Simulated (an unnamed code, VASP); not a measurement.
# Two plane-wave programs on SiC4

```xyz
5
Lattice="3.5470 0.0000 0.0000 0.0000 3.5470 0.0000 0.0000 0.0000 5.6238" Properties=species:S:1:pos:R:3 pbc="T T T"
Si    0.0000    0.0000    3.5931
C     0.0000    1.0499    5.3568
C     2.4971    0.0000    5.3568
C     0.0000    2.4971    5.3568
C     1.0499    0.0000    5.3568
```

Change from the starting cell: species swapped into the TaTe4 type (P4cc, No. 103).

Alike in both runs: task relaxation of cell and atoms; functional PBE; k mesh 10 × 10 × 8; occupations gaussian, width 0.1 eV; no spin polarisation.

|  | VASP | unnamed code |
| --- | --- | --- |
| version | VASP 6.6.1 | unnamed code |
| potentials or method | VASP PAW PBE potentials, release 64 (Si, C) | scalar-relativistic, plane waves, PAW |
| plane-wave cutoff (eV) | 600 | 420 |
| valence electrons in the cell | 20 | 20 |

```tsv
	VASP	unnamed code	unnamed code less VASP
gap on the k mesh at the Fermi level, each at its own relaxed structure (eV)	none	none	-
relaxed volume (Å³/atom)	13.64	14.15	+0.506
relaxed length of the cell vector where the two differ most in proportion (Å)	5.430	5.624	+0.1940
```

A gap of «none» marks a metal or a gap that the smearing closes.

Time and hardware:

- unnamed code: 33 s of wall time on 1 thread of an Arm Neoverse V1, started by `dft run input.yaml --threads 1 --pin off --max-ram 2560MiB --backend cpu --events-out ev --progress --plain --runs-dir out`.

Each run was timed once on a host shared with other jobs, which can slow it. The unnamed code's time covers its whole relaxation, of 2 steps. The unnamed code was a development build. These times show the scale of the cost.
